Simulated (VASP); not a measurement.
# ZrB (I4/mmm) in VASP: single point with LDA

Aim: the single point of ZrB with LDA.

All numbers are computed with VASP 6.6.1; they aren't measurements. Logs are shortened: lines on timing, memory, paths and dates and some standing lists are left out, and cuts for length are marked.

**1. The cell of the first run**

It takes space group I4/mmm (No. 139, tetragonal). The conventional cell has a = 3.478 Å, b = 3.478 Å, c = 4.100 Å, α = 90.00°, β = 90.00°, γ = 90.00°. Zr (site symmetry 4/mmm) has 6 B at 2.05 to 2.46 Å within 2.7 Å. Within 2.7 Å of B (site symmetry 4/mmm) lie 6 Zr at 2.05 to 2.46 Å.

**2. Single point, LDA**

INCAR

```
PREC     = Accurate       # precision mode
ENCUT    = 500            # plane-wave cutoff, eV
EDIFF    = 1E-6           # SCF threshold, eV
ISMEAR   = 0              # smearing method
SIGMA    = 0.15           # smearing width, eV
LREAL    = F              # projectors in reciprocal space
LASPH    = T              # aspherical terms in the spheres
NELM     = 120            # most SCF steps
ALGO     = Normal         # electronic algorithm
ISIF     = 2              # what is computed and relaxed
LWAVE    = F              # write WAVECAR
LCHARG   = T              # write CHGCAR
LELF     = T              # ELF
LVHAR    = T            
NBANDS   = 14             # bands
GGA_COMPAT= F
```

KPOINTS

```
Automatic mesh
0
Gamma
  18 18 18
```

POSCAR

```
ZrB
1.0
    0.0000000000      2.4594216996      2.0501739288
    2.4594216996      0.0000000000      2.0501739288
    2.4594216996      2.4594216996      0.0000000000
Zr B
1 1
Direct
    0.0000000000      0.0000000000      0.0000000000
    0.5000000000      0.5000000000      0.5000000000
```

Potentials or basis: VASP PAW LDA potentials, release 64 (Zr_sv, B).

The run is started by

```sh
> cat potpaw_LDA.64/Zr_sv/POTCAR potpaw_LDA.64/B/POTCAR > POTCAR
> mpirun -np 1 vasp_std > vasp.out
```

OUTCAR:

```text
PREC = Accurate
   ENCUT = 500
   EDIFF = 1E-6
   ISMEAR = 0
   LREAL = F
   LASPH = T
   NELM = 120
   ISIF = 2

 ion  position               nearest neighbor table
   1  0.000  0.000  0.000-   2 2.05   2 2.05   2 2.46   2 2.46   2 2.46   2 2.46
   2  0.500  0.500  0.500-   1 2.05   1 2.05   1 2.46   1 2.46   1 2.46   1 2.46

  LATTYP: Found a body centered tetragonal cell.
 ALAT       =     3.4781475232
 C/A-ratio  =     1.1788884256

  Lattice vectors:

 A1 = (   0.0000000000,  -2.4594216996,  -2.0501739288)
 A2 = (   0.0000000000,   2.4594216996,  -2.0501739288)
 A3 = (   2.4594216996,   0.0000000000,   2.0501739288)

Analysis of symmetry for initial positions (statically):
=====================================================================
 Subroutine PRICEL returns:
 Original cell was already a primitive cell.

 Routine SETGRP: Setting up the symmetry group for a
 body centered tetragonal supercell.

 Subroutine GETGRP returns: Found 16 space group operations
 (whereof 16 operations were pure point group operations)
 out of a pool of 16 trial point group operations.

The static configuration has the point symmetry D_4h.

Analysis of symmetry for dynamics (positions and initial velocities):
=====================================================================
 Subroutine PRICEL returns:
 Original cell was already a primitive cell.

 Routine SETGRP: Setting up the symmetry group for a
 body centered tetragonal supercell.

 Subroutine GETGRP returns: Found 16 space group operations
 (whereof 16 operations were pure point group operations)
 out of a pool of 16 trial point group operations.

The dynamic configuration has the point symmetry D_4h.

 Subroutine INISYM returns: Found 16 space group operations
 (whereof 16 operations are pure point group operations),
 and found     1 'primitive' translations

----------------------------------------------------------------------------------------

                                     Primitive cell

  volume of cell :      24.8020

  direct lattice vectors                    reciprocal lattice vectors
     0.000000000  2.459421700  2.050173929    -0.203299825  0.203299825  0.243881747
     2.459421700  0.000000000  2.050173929     0.203299825 -0.203299825  0.243881747
     2.459421700  2.459421700  0.000000000     0.203299825  0.203299825 -0.243881747

  length of vectors
     3.201869491  3.201869491  3.478147523     0.377014514  0.377014514  0.377014514

  position of ions in fractional coordinates (direct lattice)
     0.000000000  0.000000000  0.000000000
     0.500000000  0.500000000  0.500000000

  ion indices of the primitive-cell ions
   primitive index   ion index
                 1           1
                 2           2

----------------------------------------------------------------------------------------

 KPOINTS: Automatic mesh

Automatic generation of k-mesh.
 Grid dimensions read from file:
 generate k-points for:   18   18   18

 Generating k-lattice:

  Cartesian coordinates                     Fractional coordinates (reciprocal lattice)
    -0.011294435  0.011294435  0.013548986     0.055555556  0.000000000  0.000000000
     0.011294435 -0.011294435  0.013548986     0.000000000  0.055555556  0.000000000
     0.011294435  0.011294435 -0.013548986     0.000000000  0.000000000  0.055555556

  Length of vectors
     0.020945251  0.020945251  0.020945251

  Shift w.r.t. Gamma in fractional coordinates (k-lattice)
     0.000000000  0.000000000  0.000000000

 Subroutine IBZKPT returns following result:
 ===========================================

 Found    480 irreducible k-points:

 Following reciprocal coordinates:
            Coordinates               Weight
  0.000000  0.000000  0.000000      1.000000
  0.055556 -0.000000  0.000000      8.000000
  0.111111 -0.000000  0.000000      8.000000
  0.166667  0.000000  0.000000      8.000000
  0.222222  0.000000  0.000000      8.000000
  0.277778  0.000000  0.000000      8.000000
[... 16 lines left out ...]
 -0.277778  0.055556  0.000000      8.000000
 -0.222222  0.055556  0.000000      8.000000
 [... further k-points ...]
   k-points           NKPTS =    480   k-points in BZ     NKDIM =    480   number of bands    NBANDS=     14
   number of dos      NEDOS =    301   number of ions     NIONS =      2
   total plane-waves  NPLWV =  16128
   dimension x,y,z NGX =    24 NGY =   24 NGZ =   28
   dimension x,y,z NGXF=    48 NGYF=   48 NGZF=   56
   ions per type =               1   1
   NGX,Y,Z   is equivalent  to a cutoff of  12.46, 12.46, 13.38 a.u.
   NGXF,Y,Z  is equivalent  to a cutoff of  24.92, 24.92, 26.77 a.u.
 SYSTEM =  unknown system
   PREC   = accura    normal or accurate (medium, high low for compatibility)
   ISTART =      0    job   : 0-new  1-cont  2-samecut
   ICHARG =      2    charge: 1-file 2-atom 10-const
   ISPIN  =      1    spin polarized calculation?
   LNONCOLLINEAR =      F non collinear calculations
   LSORBIT =      F    spin-orbit coupling
   LASPH  =      T    aspherical Exc in radial PAW
   ENCUT  =  500.0 eV  36.75 Ry    6.06 a.u.   5.84  5.84  6.34*2*pi/ulx,y,z
   NELM   =    120;   NELMIN=  2; NELMDL= -5     # of ELM steps
   EDIFF  = 0.1E-05   stopping-criterion for ELM
   LREAL  =      F    real-space projection
   EDIFFG = 0.1E-04   stopping-criterion for IOM
   NSW    =      0    number of steps for IOM
   IBRION =     -1    ionic relax: 0-MD 1-quasi-New 2-CG
   NFREE  =      0    steps in history (QN), initial steepest desc. (CG)
   ISIF   =      2    stress and relaxation
   ISYM   =      2    0-nonsym 1-usesym 2-fastsym
   POTIM  = 0.5000    time-step for ionic-motion
   TEBEG  =    0.0;   TEEND  =   0.0 temperature during run
   PSTRESS=    0.0 pullay stress
   NELECT =      15.0000    total number of electrons
   NUPDOWN=      -1.0000    fix difference up-down
   EMIN   =  10.00;   EMAX   =-10.00  energy-range for DOS
   EFERMI =   0.00;   METHOD = LEGACY
   ISMEAR =     0;   SIGMA  =   0.15  broadening in eV -4-tet -1-fermi 0-gaus
   EFERMI_NEDOS =   21; number of points for ismear=-14 and -15
   IALGO  =     38    algorithm
   IMIX   =      4    mixing-type and parameters
     AMIX     =   0.40;   BMIX     =  1.00
     AMIX_MAG =   1.60;   BMIX_MAG =  1.00
  volume/ion in A,a.u.               =      12.40        83.69
  Fermi-wavevector in a.u.,A,eV,Ry     =   1.384447  2.616226 26.078200  1.916694
  Thomas-Fermi vector in A             =   2.508950
   LORBIT       =      0    0 simple, 1 ext, 2 COOP (PROOUT), +10 PAW based schemes
   GGA     = CA    functional components
   LHFCALC =     F    Hartree Fock is set to
   AEXX    =    0.0000 exact exchange contribution
   IVDW    =     0    specifies the selected vdW correction
   LEPSILON=     F    determine dielectric tensor
   LRPA    =     F    only Hartree local field effects (RPA)
 non-spin polarized calculation
 Gauss-broadening in eV      SIGMA  =   0.15
  energy-cutoff  :      500.00
  volume of cell :       24.80
 maximum number of plane-waves:       648
   NGX = 11   NGY = 11   NGZ = 13

 number of electron      15.0000000 magnetization

 Free energy of the ion-electron system (eV)
  ---------------------------------------------------
  ext. energy  EPLUGINS =         0.00000000
  ---------------------------------------------------
  free energy    TOTEN  =       -16.51084312 eV

  energy without entropy =      -16.49655015  energy(sigma->0) =      -16.50369664

 E-fermi :   9.4636     XC(G=0): -12.4001

 val. band max:        9.4527481767   @ k =  -0.1667   0.2222   0.1111
 cond. band min:       9.4729729366   @ k =   0.1667   0.0000   0.0556
 fundamental gap:      0.0202247599
 Fermi energy:         9.4635951623

 k-point     1 :       0.0000    0.0000    0.0000
  band No.  band energies     occupation
      1     -37.4764      2.00000
      2     -15.6489      2.00000
      3     -15.2572      2.00000
      4     -15.2572      2.00000
      5       0.9087      2.00000
      6      10.3981      0.00000
      7      10.3981      0.00000
      8      11.6991      0.00000
      9      12.3867      0.00000
     10      12.4140      0.00000
     11      12.4140      0.00000
     12      12.5305      0.00000
     13      14.3522      0.00000
     14      20.6244      0.00000

 k-point     2 :       0.0556   -0.0000    0.0000
  band No.  band energies     occupation
      1     -37.4724      2.00000
      2     -15.6633      2.00000
      3     -15.2749      2.00000
      4     -15.2644      2.00000
      5       0.9984      2.00000
      6      10.2308      0.00000
      7      10.2759      0.00000
      8      11.3282      0.00000
      9      11.6338      0.00000
     10      12.3587      0.00000
     11      13.0915      0.00000
     12      13.1980      0.00000
     13      14.6623      0.00000
     14      20.8369      0.00000

 k-point     3 :       0.1111   -0.0000    0.0000
  band No.  band energies     occupation
      1     -37.4610      2.00000
      2     -15.7123      2.00000
      3     -15.3169      2.00000
      4     -15.2849      2.00000
      5       1.2602      2.00000
      6       9.7067      0.02193
      7       9.7732      0.00351
      8      10.9606      0.00000
      9      11.3174      0.00000
     10      12.3016      0.00000
     11      13.6377      0.00000
     12      14.1522      0.00000
     13      15.5178      0.00000
     14      21.4235      0.00000

 k-point     4 :       0.1667    0.0000    0.0000
  band No.  band energies     occupation
      1     -37.4434      2.00000
      2     -15.8066      2.00000
      3     -15.3592      2.00000
      4     -15.3161      2.00000
      5       1.6727      2.00000
      6       8.9748      2.00000
      7       9.1250      1.99859
      8      10.3568      0.00000
      9      11.6941      0.00000
     10      12.4080      0.00000
     11      13.9011      0.00000
     12      15.3155      0.00000
     13      16.6440      0.00000
     14      22.1929      0.00000

 k-point     5 :       0.2222    0.0000    0.0000
  band No.  band energies     occupation
      1     -37.4217      2.00000
      2     -15.9422      2.00000
      3     -15.3865      2.00000
      4     -15.3541      2.00000
      5       2.2036      2.00000
      6       8.2348      2.00000
      7       8.5231      2.00000
      8       9.7429      0.00845
      9      12.2825      0.00000
     10      12.6643      0.00000
     11      14.1498      0.00000
[... 276 lines left out ...]
 k-point    22 :      -0.3333    0.0556    0.0000
  band No.  band energies     occupation
      1     -37.3703      2.00000
      2     -16.2496      2.00000
      3     -15.4576      2.00000
      4     -15.4358      2.00000
      5       3.5031      2.00000
      6       6.6803      2.00000
      7       7.5933      2.00000
      8       9.0325      1.99995
      9      13.6364      0.00000
     10      13.8239      0.00000
     11      14.9355      0.00000
     12      19.5046      0.00000
     13      19.5401      0.00000
     14      21.1039      0.00000

 k-point    23 :      -0.2778    0.0556    0.0000
  band No.  band energies     occupation
      1     -37.3917      2.00000
      2     -16.1018      2.00000
      3     -15.4603      2.00000
      4     -15.3973      2.00000
      5       2.8768      2.00000
      6       7.2734      2.00000
      7       7.9667      2.00000
      8       9.4812      0.86813
      9      12.7667      0.00000
     10      13.5006      0.00000
     11      14.5773      0.00000
     12      18.4138      0.00000
     13      19.0758      0.00000
     14      21.4553      0.00000

 k-point    24 :      -0.2222    0.0556    0.0000
  band No.  band energies     occupation
      1     -37.4147      2.00000
      2     -15.9449      2.00000
      3     -15.4526      2.00000
      4     -15.3566      2.00000
      5       2.2849      2.00000
      6       7.9796      2.00000
      7       8.4529      2.00000
      8       9.8714      0.00012
      9      11.9950      0.00000
     10      13.1932      0.00000
     11      14.3710      0.00000
     12      17.2328      0.00000
     13      17.9329      0.00000
     14      22.3014      0.00000

 [... further k-points ...]

------------------------ aborting loop because EDIFF is reached ----------------------------------------

  FORCE on cell =-STRESS in cart. coord.  units (eV):
  Direction    XX          YY          ZZ          XY          YZ          ZX
  --------------------------------------------------------------------------------------
  -------------------------------------------------------------------------------------
  Total        1.4430337      1.4430337     12.8070777      0.0000000      0.0000000      0.0000000
  in kB       93.2181239     93.2181239    827.3207653      0.0000000      0.0000000      0.0000000
  external PRESSURE =     337.9190044 kB  Pullay stress =       0.0000000 kB

 VOLUME and BASIS-vectors are now :
 -----------------------------------------------------------------------------
  energy-cutoff  :      500.00
  volume of cell :       24.80
      direct lattice vectors                 reciprocal lattice vectors
     0.000000000  2.459421700  2.050173929    -0.203299825  0.203299825  0.243881747
     2.459421700  0.000000000  2.050173929     0.203299825 -0.203299825  0.243881747
     2.459421700  2.459421700  0.000000000     0.203299825  0.203299825 -0.243881747

 POSITION                                       TOTAL-FORCE (eV/Angst)
 -----------------------------------------------------------------------------------
      0.00000      0.00000      0.00000         0.000000     -0.000000      0.000000
      2.45942      2.45942      2.05017        -0.000000      0.000000     -0.000000
 -----------------------------------------------------------------------------------
    total drift:                                0.000000     -0.000000     -0.000000

  FREE ENERGIE OF THE ION-ELECTRON SYSTEM (eV)
  ---------------------------------------------------
  free  energy   TOTEN  =       -16.5108431199 eV

  energy  without entropy=      -16.4965501516  energy(sigma->0) =      -16.50369664
```

Wall time 2.8 min (1 thread of Intel Xeon 8481C, shared host); peak memory 0.27 GiB.

Results:

- Free energy: -16.5108 eV
- Pressure: 33.8 GPa
- Band gap on the k mesh: zero (an odd number of electrons rules out a gap without spin polarisation)

Stress tensor (GPa, compression positive):
```
 9.32  0.00  0.00
 0.00  9.32  0.00
 0.00  0.00 82.73
```

Caveat: the stress differs along the axes, from 9 to 83 GPa; an odd number of electrons without spin polarisation forces a metal; a magnetic or distorted state may lie lower.

The gap in the log of VASP goes by the Fermi energy; the results here count the filled bands.